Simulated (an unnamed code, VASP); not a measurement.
# LiTaO3 in VASP and in the unnamed code

```
Li Ta O
1.0
     2.59306    1.49710    4.64437
    -2.59306    1.49710    4.64437
     0.00000   -2.99421    4.64437
Li Ta O
2 2 6
Direct
  0.28169 0.28169 0.28169
  0.78169 0.78169 0.78169
  0.99978 0.99978 0.99978
  0.49978 0.49978 0.49978
  0.86209 0.61858 0.22605
  0.36209 0.72605 0.11858
  0.72605 0.11858 0.36209
  0.11858 0.36209 0.72605
  0.22605 0.86209 0.61858
  0.61858 0.22605 0.86209
```

Alike in both runs: task relaxation of cell and atoms; functional PBE; k mesh 6 × 6 × 6; occupations gaussian, width 0.02 eV; no spin polarisation.

|  | VASP | unnamed code |
| --- | --- | --- |
| version | VASP 6.6.1 | unnamed code |
| potentials or method | VASP PAW PBE potentials, release 64 (Li_sv, Ta_pv, O), cutoff 750 eV | scalar-relativistic, plane waves, PAW |
| valence electrons in the cell | 64 | 68 |

```tsv
	VASP	unnamed code	unnamed code less VASP
gap on the k mesh at the Fermi level, each at its own relaxed structure (eV)	3.72	3.79	+0.075
relaxed volume (Å³/atom)	10.83	10.83	-0.002
relaxed cell length with the largest relative difference (Å)	5.523	5.524	+0.0011
```

VASP's potentials hold 64 valence electrons a cell and the unnamed code's 68, so a difference there can come from the potentials and not from the codes.

Neither program's run includes spin-orbit coupling.

Run times:

- unnamed code: 141 s of wall time on 1 thread of an Intel Xeon at 2.5 GHz (Skylake/Cascade Lake), started by `dft run input.yaml --threads 1 --pin off --max-ram 2560MiB --backend cpu --events-out ev --progress --plain --runs-dir out`.

Each run was timed once on a host shared with other jobs, which can slow it. The unnamed code's time covers its whole relaxation, of 5 steps. The unnamed code was a development build.
